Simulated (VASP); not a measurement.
Pt, 1 atom in the cell. It takes space group Fm-3m (No. 225, cubic). The conventional cell has a = 3.970 Å, b = 3.970 Å, c = 3.970 Å, α = 90.00°, β = 90.00°, γ = 90.00°. Within 3.7 Å of Pt (site symmetry m-3m) lie 12 Pt at 2.81 Å. 

| Item | Value |
| --- | --- |
| Program | VASP 6.6.1 |
| Task | relaxation of cell and atoms |
| Functional | PBE |
| Potentials or basis | VASP PAW PBE potentials, release 64 (Pt) |
| Cutoff | 500 eV |
| k mesh | 20 × 20 × 20 |
| Occupations | fermi-dirac, width 0.15 eV |
| Spin | no spin polarisation |
| Dipole correction | no |
| Further INCAR settings | ALGO = Normal; EDIFF = 1e-07; IBRION = 2; EDIFFG = -0.001; NSW = 80; ISIF = 3 |

Potentials or basis: VASP PAW PBE potentials, release 64 (Pt).

Command:

```console
$ cat potpaw_PBE.64/Pt/POTCAR > POTCAR
$ mpirun -np 1 vasp_std > vasp.out
```

Hardware: 1 thread of Intel Xeon 8481C, on a shared host.

Problem. Estimate the wall time of this run.

Solution. Run time: 78 s on 1 thread of Intel Xeon 8481C, on a shared host, peak memory 0.16 GiB. Counts: scf iterations 26, k points 256, ion steps 4.
